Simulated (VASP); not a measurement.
A run of VASP 6.6.1 is set up as follows.

Contents of INCAR:

```
PREC = Accurate
ENCUT = 520
EDIFF = 1E-6
ISMEAR = -1
SIGMA = 0.05
LREAL = False
LASPH = True
NELM = 200
ALGO = Normal
ISIF = 2
LWAVE = False
LCHARG = False
ISPIN = 2
MAGMOM = 1 1
LORBIT = 11
GGA = PS
NBANDS = 17
GGA_COMPAT = False
NELMDL = -8
```

File KPOINTS:

```
Automatic mesh
0
Gamma
  1 1 1
```

File POSCAR:

```
O
1.0
    9.0000000000      0.0000000000      0.0000000000
    0.0000000000      9.5000000000      0.0000000000
    0.0000000000      0.0000000000     10.0000000000
O
2
Direct
    0.5000000000      0.5000000000      0.4394976001
    0.5000000000      0.5000000000      0.5605023999
```

Potentials or basis: VASP PAW PBE potentials, release 64 (O).

Command:

```sh
$ cat potpaw_PBE.64/O/POTCAR > POTCAR
$ mpirun -np 1 vasp_gam > vasp.out
```

Question: Estimate the largest force.

Answer: 1.378 eV/Å.

Question: Predict the site moments.

Answer: O +0.81 μB.

Question: Predict the gap between the frontier levels.

Answer: 2.26 eV.

Question: Estimate the net moment.

Answer: 2.00 μB per cell.

Forces in eV/Å, atoms in the order of the input:
```
O    0.000  0.000 -1.378
O    0.000  0.000  1.378
```

Caveat: the standard files for N, O and F lose accuracy on very short bonds; the PAW data sets were made with another functional, which shifts forces and pressure a little.

The PBEsol single point behind this (2 atoms in its input) took 1.8 min (wall time) on one MPI rank of AMD EPYC 7R43 (Zen 3). The host was shared with other jobs, which can slow a run.
